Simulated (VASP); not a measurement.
# SiH2C in VASP: notebook, part 2 of 2

VASP 6.6.1.

## Step 4: Single point, PBE+D3(BJ)

This run uses another cell than the first one.

The input, INCAR:

```
PREC = Accurate ; ENCUT = 520
EDIFF = 1E-6 ; ISMEAR = 0
SIGMA = 0.05 ; LREAL = False
LASPH = True ; NELM = 120
ALGO = Normal ; ISIF = 2
LWAVE = False ; LCHARG = True
LDIPOL = True ; IDIPOL = 3
DIPOL = 0.5 0.5 0.259 ; GGA = PE
IVDW = 12 ; LELF = True
LVHAR = True ; LVACPOTAV = True
NBANDS = 13 ; GGA_COMPAT = False
NELMDL = -8
```

The input, KPOINTS:

```
Automatic mesh
0
Gamma
  9 9 1
```

The input, POSCAR:

```
SiH2C
1.0
    3.1097591891      0.0000000000      0.0000000000
   -1.5548795945      2.6931304574      0.0000000000
    0.0000000000      0.0000000000     23.8580033792
C Si H
1 1 2
Direct
    0.3333333333      0.6666666667      0.2754979406
    0.6666666667      0.3333333333      0.2513083825
    0.3333333333      0.6666666667      0.3218627128
    0.6666666667      0.3333333333      0.1886159512
```

Potentials or basis: VASP PAW PBE potentials, release 64 (C, Si, H).

On the command line:

```bash
> cat potpaw_PBE.64/C/POTCAR potpaw_PBE.64/Si/POTCAR potpaw_PBE.64/H/POTCAR > POTCAR
> mpirun -np 1 vasp_std > vasp.out
```

OUTCAR:

```text
PREC = Accurate
   ENCUT = 520
   EDIFF = 1E-6
   ISMEAR = 0
   LREAL = False
   LASPH = True
   NELM = 120
   ISIF = 2
   GGA = PE
   IVDW = 12
   NELMDL = -8
 IVDW          = 12

 ion  position               nearest neighbor table
   1  0.333  0.667  0.275-   3 1.11   2 1.89   2 1.89   2 1.89
   2  0.667  0.333  0.251-   4 1.50   1 1.89   1 1.89   1 1.89
   3  0.333  0.667  0.322-   1 1.11
   4  0.667  0.333  0.189-   2 1.50

  LATTYP: Found a hexagonal cell.
 ALAT       =     3.1097591891
 C/A-ratio  =     7.6719777733

  Lattice vectors:

 A1 = (   3.1097591891,   0.0000000000,   0.0000000000)
 A2 = (  -1.5548795945,   2.6931304574,   0.0000000000)
 A3 = (   0.0000000000,   0.0000000000,  23.8580033792)

Analysis of symmetry for initial positions (statically):
=====================================================================
 Subroutine PRICEL returns:
 Original cell was already a primitive cell.

 Routine SETGRP: Setting up the symmetry group for a
 hexagonal supercell.

 Subroutine GETGRP returns: Found  6 space group operations
 (whereof  6 operations were pure point group operations)
 out of a pool of 24 trial point group operations.

The static configuration has the point symmetry C_3v.

Analysis of symmetry for dynamics (positions and initial velocities):
=====================================================================
 Subroutine PRICEL returns:
 Original cell was already a primitive cell.

 Routine SETGRP: Setting up the symmetry group for a
 hexagonal supercell.

 Subroutine GETGRP returns: Found  6 space group operations
 (whereof  6 operations were pure point group operations)
 out of a pool of 24 trial point group operations.

The dynamic configuration has the point symmetry C_3v.

 Subroutine INISYM returns: Found  6 space group operations
 (whereof  6 operations are pure point group operations),
 and found     1 'primitive' translations

----------------------------------------------------------------------------------------

                                     Primitive cell

  volume of cell :     199.8105

  direct lattice vectors                    reciprocal lattice vectors
     3.109759189  0.000000000  0.000000000     0.321568308  0.185657549  0.000000000
    -1.554879595  2.693130457  0.000000000     0.000000000  0.371315098  0.000000000
     0.000000000  0.000000000 23.858003379     0.000000000  0.000000000  0.041914656

  length of vectors
     3.109759189  3.109759189 23.858003379     0.371315098  0.371315098  0.041914656

  position of ions in fractional coordinates (direct lattice)
     0.333333333  0.666666667  0.275497941
     0.666666667  0.333333333  0.251308382
     0.333333333  0.666666667  0.321862713
     0.666666667  0.333333333  0.188615951

  ion indices of the primitive-cell ions
   primitive index   ion index
                 1           1
                 2           2
                 3           3
                 4           4

----------------------------------------------------------------------------------------

 KPOINTS: Automatic mesh

Automatic generation of k-mesh.
 Grid dimensions read from file:
 generate k-points for:    9    9    1

 Generating k-lattice:

  Cartesian coordinates                     Fractional coordinates (reciprocal lattice)
[... 39 lines left out ...]
   ISTART =      0    job   : 0-new  1-cont  2-samecut
   ICHARG =      2    charge: 1-file 2-atom 10-const
   ISPIN  =      1    spin polarized calculation?
   LNONCOLLINEAR =      F non collinear calculations
   LSORBIT =      F    spin-orbit coupling
   LASPH  =      T    aspherical Exc in radial PAW
   ENCUT  =  520.0 eV  38.22 Ry    6.18 a.u.   5.78  5.78 44.36*2*pi/ulx,y,z
   NELM   =    120;   NELMIN=  2; NELMDL= -8     # of ELM steps
   EDIFF  = 0.1E-05   stopping-criterion for ELM
   LREAL  =      F    real-space projection
   EDIFFG = 0.1E-04   stopping-criterion for IOM
   NSW    =      0    number of steps for IOM
   IBRION =     -1    ionic relax: 0-MD 1-quasi-New 2-CG
   NFREE  =      0    steps in history (QN), initial steepest desc. (CG)
   ISIF   =      2    stress and relaxation
   ISYM   =      2    0-nonsym 1-usesym 2-fastsym
   POTIM  = 0.5000    time-step for ionic-motion
   TEBEG  =    0.0;   TEEND  =   0.0 temperature during run
   PSTRESS=    0.0 pullay stress
   NELECT =      10.0000    total number of electrons
   NUPDOWN=      -1.0000    fix difference up-down
   EMIN   =  10.00;   EMAX   =-10.00  energy-range for DOS
   EFERMI =   0.00;   METHOD = LEGACY
   ISMEAR =     0;   SIGMA  =   0.05  broadening in eV -4-tet -1-fermi 0-gaus
   EFERMI_NEDOS =   21; number of points for ismear=-14 and -15
   IALGO  =     38    algorithm
   IMIX   =      4    mixing-type and parameters
     AMIX     =   0.40;   BMIX     =  1.00
     AMIX_MAG =   1.60;   BMIX_MAG =  1.00
  volume/ion in A,a.u.               =      49.95       337.10
  Fermi-wavevector in a.u.,A,eV,Ry     =   0.603303  1.140077  4.952172  0.363974
  Thomas-Fermi vector in A             =   1.656234
   LORBIT       =      0    0 simple, 1 ext, 2 COOP (PROOUT), +10 PAW based schemes
   GGA     = PE    functional components
   LHFCALC =     F    Hartree Fock is set to
   AEXX    =    0.0000 exact exchange contribution
   IVDW    =    12    specifies the selected vdW correction
   LEPSILON=     F    determine dielectric tensor
   LRPA    =     F    only Hartree local field effects (RPA)
 non-spin polarized calculation
 Gauss-broadening in eV      SIGMA  =   0.05
  energy-cutoff  :      520.00
  volume of cell :      199.81
 maximum number of plane-waves:      5407
 NGX is ok and might be reduce to    24
   NGX = 11   NGY = 11   NGZ = 89

 dipolmoment           0.000000      0.000000      0.000002 electrons x Angstroem

 number of electron      10.0000002 magnetization

 dipolmoment           0.000000      0.000000     -0.081617 electrons x Angstroem

 Free energy of the ion-electron system (eV)
  ---------------------------------------------------
  ext. energy  EPLUGINS =         0.00000000
  ---------------------------------------------------
  free energy    TOTEN  =       -21.93346626 eV

  energy without entropy =      -21.93346626  energy(sigma->0) =      -21.93346626

 E-fermi :  -3.5610     XC(G=0):  -2.1829

 val. band max:       -3.8531892022   @ k =   0.0000   0.0000   0.0000
 cond. band min:      -0.1060245926   @ k =   0.0000   0.0000   0.0000
 fundamental gap:      3.7471646096
 Fermi energy:        -3.5610244490

 k-point     1 :       0.0000    0.0000    0.0000
  band No.  band energies     occupation
      1     -17.2994      2.00000
      2     -10.9101      2.00000
      3      -6.2468      2.00000
      4      -3.8532      2.00000
      5      -3.8532      2.00000
      6      -0.1060      0.00000
      7       0.9470      0.00000
      8       1.7051      0.00000
      9       1.9554      0.00000
     10       2.0657      0.00000
     11       3.0114      0.00000
     12       3.4100      0.00000
     13       4.2511      0.00000
[... 162 lines left out ...]
  band No.  band energies     occupation
      1     -14.3377      2.00000
      2     -10.5601      2.00000
      3      -8.3820      2.00000
      4      -7.7910      2.00000
      5      -5.9963      2.00000
      6       1.4048      0.00000
      7       3.3720      0.00000
      8       3.4412      0.00000
      9       5.6628      0.00000
     10       6.1123      0.00000
     11       6.2803      0.00000
     12       7.2993      0.00000
     13       7.6087      0.00000

------------------------ aborting loop because EDIFF is reached ----------------------------------------

 Edisp (eV)   -0.34333

 E8    (eV) :    -0.1227

  FORCE on cell =-STRESS in cart. coord.  units (eV):
  Direction    XX          YY          ZZ          XY          YZ          ZX
  --------------------------------------------------------------------------------------
  -------------------------------------------------------------------------------------
  Total      -0.03565    -0.03565    -0.02234    -0.00000    -0.00000    -0.00000
  in kB      -0.28583    -0.28583    -0.17915    -0.00000    -0.00000    -0.00000
  external pressure =       -0.25 kB  Pullay stress =        0.00 kB

 VOLUME and BASIS-vectors are now :
 -----------------------------------------------------------------------------
  energy-cutoff  :      520.00
  volume of cell :      199.81
      direct lattice vectors                 reciprocal lattice vectors
     3.109759189  0.000000000  0.000000000     0.321568308  0.185657549  0.000000000
    -1.554879595  2.693130457  0.000000000     0.000000000  0.371315098  0.000000000
     0.000000000  0.000000000 23.858003379     0.000000000  0.000000000  0.041914656

 POSITION                                       TOTAL-FORCE (eV/Angst)
 -----------------------------------------------------------------------------------
     -0.00000      1.79542      6.57283        -0.000000      0.000000     -0.022295
      1.55488      0.89771      5.99572        -0.000000     -0.000000     -0.020230
     -0.00000      1.79542      7.67900        -0.000000     -0.000000      0.027353
      1.55488      0.89771      4.50000         0.000000     -0.000000      0.015171
 -----------------------------------------------------------------------------------
    total drift:                                0.000000      0.000000     -0.000069

  FREE ENERGIE OF THE ION-ELECTRON SYSTEM (eV)
  ---------------------------------------------------
  free  energy   TOTEN  =       -22.2767914483 eV

  energy  without entropy=      -22.2767914483  energy(sigma->0) =      -22.27679145

 vacuum level on the upper side and lower side of the slab         0.618         2.383
```

It used 65 s of CPU time on 1 thread of Intel Xeon 8481C (shared host).

Results:

| Quantity | Value |
| --- | --- |
| Free energy | -22.2768 eV |
| Largest force | 0.027 eV/Å |
| Band gap on the k mesh | 3.75 eV |
| Dispersion energy per atom | -0.086 eV |

Forces on the atoms (eV/Å):
```
C    0.000  0.000 -0.022
Si   0.000  0.000 -0.020
H    0.000  0.000  0.027
H    0.000  0.000  0.015
```

Levels at points of the mesh, in eV from the valence-band top:
| k point | band 2 | band 3 | band 4 | band 5 | band 6 | band 7 | band 8 | band 9 |
| --- | --- | --- | --- | --- | --- | --- | --- | --- |
| (0.00, 0.00, 0.00) | -7.06 | -2.39 | 0.00 | 0.00 | 3.75 | 4.80 | 5.56 | 5.81 |

## Step 5: The runs side by side

| cell | smearing | gap on the mesh (eV) | largest force (eV/Å) |
| --- | --- | --- | --- |
| a = 3.110, b = 3.110, c = 32.000 Å, angles 90.0, 90.0, 120.0°, 4 atoms | gaussian 0.1 eV | 3.75 | 0.03 |
| a = 3.110, b = 3.110, c = 32.000 Å, angles 90.0, 90.0, 120.0°, 4 atoms | gaussian 0.02 eV | 3.75 | 0.03 |
| a = 3.110, b = 3.110, c = 23.858 Å, angles 90.0, 90.0, 120.0°, 4 atoms | gaussian 0.05 eV | 3.75 | 0.03 |

Alike in all rows: task single point; level PBE+D3(BJ); potentials or basis VASP PAW PBE potentials, release 64 (C, Si, H); no spin polarisation; k mesh 9 × 9 × 1; cutoff (eV) 520.

Total energies depend on the potentials used, so only differences within one code and one set of settings carry meaning.
